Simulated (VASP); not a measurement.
# AcSb (Pm-3m) in VASP: notebook, part 2 of 2

VASP 6.6.1. The steps go on from the part before.

### Step 3. Single point, PBEsol (32.62 Å³/atom)

This run uses another cell than the first one, of 32.62 Å³/atom.

File INCAR:

```
PREC = Accurate
ENCUT = 500
EDIFF = 1E-6
ISMEAR = 0
SIGMA = 0.05
LREAL = False
LASPH = True
NELM = 200
ALGO = Normal
ISIF = 2
LWAVE = False
LCHARG = True
GGA = PS
LELF = True
LVHAR = True
NBANDS = 15
GGA_COMPAT = False
LMAXMIX = 6
```

File KPOINTS:

```
regular mesh
0
Gamma
  8 8 8
```

File POSCAR:

```
AcSb
1.0
    4.0255056806      0.0000000000      0.0000000000
    0.0000000000      4.0255056806      0.0000000000
    0.0000000000      0.0000000000      4.0255056806
Ac Sb
1 1
Direct
    0.0000000000      0.0000000000      0.0000000000
    0.5000000000      0.5000000000      0.5000000000
```

Potentials or basis: VASP PAW PBE potentials, release 64 (Ac, Sb).

Run with:

```
$ cat potpaw_PBE.64/Ac/POTCAR potpaw_PBE.64/Sb/POTCAR > POTCAR
$ mpirun -np 1 vasp_std > vasp.out
```

Wall time 14 s (1 thread of Intel Xeon Platinum 8559C (Emerald Rapids), shared host); peak memory 0.2 GiB.

It converged, with:

```yaml
Free_energy: -11.0267 eV
Pressure: 0.3 GPa
Band_gap_on_the_k_mesh: zero (bands 8 and 9 overlap by 0.58 eV)
```

Levels at points of the mesh, in eV from the Fermi level:
| k point | band 4 | band 5 | band 6 | band 7 | band 8 | band 9 | band 10 | band 11 | band 12 | band 13 |
| --- | --- | --- | --- | --- | --- | --- | --- | --- | --- | --- |
| (0.00, 0.00, 0.00) | -14.94 | -9.82 | -0.75 | -0.75 | 0.28 | 0.28 | 0.28 | 2.75 | 4.34 | 4.34 |
| (0.50, 0.00, 0.00) | -14.85 | -8.14 | -4.49 | -0.82 | -0.82 | 0.07 | 2.60 | 3.99 | 4.37 | 4.37 |
| (0.50, 0.50, 0.00) | -14.78 | -8.61 | -1.92 | -1.92 | -0.63 | 0.63 | 2.12 | 2.12 | 2.68 | 4.18 |
| (0.50, 0.50, 0.50) | -15.42 | -7.67 | -3.68 | -3.68 | -3.68 | 4.05 | 4.05 | 4.05 | 5.65 | 5.65 |

Caveat: the PAW data sets were made with another functional, which shifts forces and pressure a little; spin-orbit coupling is left out, which moves the levels of the heavy elements.

### Step 4. Single point, PBEsol (32.77 Å³/atom)

This run uses another cell than the first one, of 32.77 Å³/atom.

File INCAR:

```
  PREC = Accurate
  ENCUT = 500
  EDIFF = 1E-6
  ISMEAR = 0
  SIGMA = 0.05
  LREAL = False
  LASPH = True
  NELM = 200
  ALGO = Normal
  ISIF = 2
  LWAVE = False
  LCHARG = False
  GGA = PS
  NBANDS = 15
  GGA_COMPAT = False
  LMAXMIX = 6
```

File KPOINTS:

```
Automatic mesh
0
Gamma
  8 8 8
```

File POSCAR:

```
AcSb
1.0
    4.0317838388      0.0000000000      0.0000000000
    0.0000000000      4.0317838388      0.0000000000
    0.0000000000      0.0000000000      4.0317838388
Ac Sb
1 1
Direct
    0.0000000000      0.0000000000      0.0000000000
    0.5000000000      0.5000000000      0.5000000000
```

Run with:

```
$ cat potpaw_PBE.64/Ac/POTCAR potpaw_PBE.64/Sb/POTCAR > POTCAR
$ mpirun -np 1 vasp_std > vasp.out
```

Wall time 14 s (1 thread of Intel Xeon Platinum 8559C (Emerald Rapids), shared host); peak memory 0.2 GiB.

The run converged. Its results:

- Free energy: -11.0271 eV
- Pressure: 0.1 GPa
- Band gap on the k mesh: zero (bands 8 and 9 overlap by 0.58 eV)

Levels at points of the mesh, in eV from the Fermi level:
| k point | band 5 | band 6 | band 7 | band 8 | band 9 | band 10 | band 11 | band 12 |
| --- | --- | --- | --- | --- | --- | --- | --- | --- |
| (0.00, 0.00, 0.00) | -9.80 | -0.74 | -0.74 | 0.27 | 0.27 | 0.27 | 2.71 | 4.32 |
| (0.50, 0.00, 0.00) | -8.14 | -4.48 | -0.81 | -0.81 | 0.08 | 2.60 | 3.98 | 4.37 |
| (0.50, 0.50, 0.00) | -8.60 | -1.91 | -1.91 | -0.62 | 0.63 | 2.12 | 2.12 | 2.66 |
| (0.50, 0.50, 0.50) | -7.67 | -3.65 | -3.65 | -3.65 | 4.03 | 4.03 | 4.03 | 5.63 |

Caveat: the PAW data sets were made with another functional, which shifts forces and pressure a little; spin-orbit coupling is left out, which moves the levels of the heavy elements.

### Step 5. Single point, PBE

This run uses another cell than the first one, of 32.77 Å³/atom.

File INCAR:

```
SYSTEM = AcSb
ALGO = Normal
EDIFF = 1E-6
ENCUT = 500
GGA = PE
GGA_COMPAT = .FALSE.
ISIF = 2
ISMEAR = 0
LASPH = .TRUE.
LCHARG = .TRUE.
LELF = .TRUE.
LMAXMIX = 6
LREAL = .FALSE.
LVHAR = .TRUE.
LWAVE = .FALSE.
NBANDS = 15
NELM = 200
PREC = Accurate
SIGMA = 0.05
```

File KPOINTS:

```
k-points
0
G
  8 8 8
  0 0 0
```

POSCAR is that of step 4.

Potentials or basis: VASP PAW PBE potentials, release 64 (Ac, Sb).

Run with:

```
$ cat potpaw_PBE.64/Ac/POTCAR potpaw_PBE.64/Sb/POTCAR > POTCAR
$ mpirun -np 1 vasp_std > vasp.out
```

OUTCAR:

```text
SYSTEM = AcSb
   EDIFF = 1E-6
   ENCUT = 500
   GGA = PE
   ISIF = 2
   ISMEAR = 0
   LASPH = .TRUE.
   LREAL = .FALSE.
   NELM = 200
   PREC = Accurate

 ion  position               nearest neighbor table
   1  0.000  0.000  0.000-   2 3.49   2 3.49   2 3.49   2 3.49   2 3.49   2 3.49   2 3.49   2 3.49

   2  0.500  0.500  0.500-   1 3.49   1 3.49   1 3.49   1 3.49   1 3.49   1 3.49   1 3.49   1 3.49

  LATTYP: Found a simple cubic cell.
 ALAT       =     4.0317838388

  Lattice vectors:

[... 620 lines left out ...]
------------------------ aborting loop because EDIFF is reached ----------------------------------------

  FORCE on cell =-STRESS in cart. coord.  units (eV):
  Direction    XX          YY          ZZ          XY          YZ          ZX
  --------------------------------------------------------------------------------------
  -------------------------------------------------------------------------------------
  Total        1.0910322      1.0910322      1.0910322     -0.0000000      0.0000000      0.0000000
  in kB       26.6720520     26.6720520     26.6720520     -0.0000000      0.0000000      0.0000000
  external PRESSURE =      26.6720520 kB  Pullay stress =       0.0000000 kB

 VOLUME and BASIS-vectors are now :
 -----------------------------------------------------------------------------
  energy-cutoff  :      500.00
  volume of cell :       65.54
      direct lattice vectors                 reciprocal lattice vectors
     4.031783839  0.000000000  0.000000000     0.248029170  0.000000000  0.000000000
     0.000000000  4.031783839  0.000000000     0.000000000  0.248029170  0.000000000
     0.000000000  0.000000000  4.031783839     0.000000000  0.000000000  0.248029170

 POSITION                                       TOTAL-FORCE (eV/Angst)
 -----------------------------------------------------------------------------------
      0.00000      0.00000      0.00000         0.000000      0.000000      0.000000
      2.01589      2.01589      2.01589         0.000000      0.000000      0.000000
 -----------------------------------------------------------------------------------
    total drift:                                0.000000     -0.000000     -0.000000

  FREE ENERGIE OF THE ION-ELECTRON SYSTEM (eV)
  ---------------------------------------------------
  free  energy   TOTEN  =       -10.0911576508 eV

  energy  without entropy=      -10.0897927582  energy(sigma->0) =      -10.09047520
```

It took 17 s on 1 thread of Intel Xeon Platinum 8559C (Emerald Rapids), shared host; peak memory 0.2 GiB.

What came out:

| Property | Result |
| --- | --- |
| Free energy | -10.0912 eV |
| Pressure | 2.7 GPa |
| Band gap on the k mesh | zero (bands 8 and 9 overlap by 0.57 eV) |

Caveat: spin-orbit coupling is left out, which moves the levels of the heavy elements.

### Step 6. The runs side by side

```csv
level,cell,gap on the mesh (eV),pressure (GPa)
PBEsol,"a = 4.005 Å, 2 atoms",none,1.3
PBEsol,"a = 4.026 Å, 2 atoms",none,0.3
PBEsol,"a = 4.032 Å, 2 atoms",none,0.1
PBE,"a = 4.032 Å, 2 atoms",none,2.7
```

Alike in all rows: task single point; potentials or basis VASP PAW PBE potentials, release 64 (Ac, Sb); no spin polarisation; k mesh 8 × 8 × 8; cutoff (eV) 500; smearing gaussian 0.05 eV.

Caveats: spin-orbit coupling is left out, which moves the levels of the heavy elements; the PAW data sets were made with another functional, which shifts forces and pressure a little (at least some runs).

Absolute energies hang on the potentials; compare differences alone.
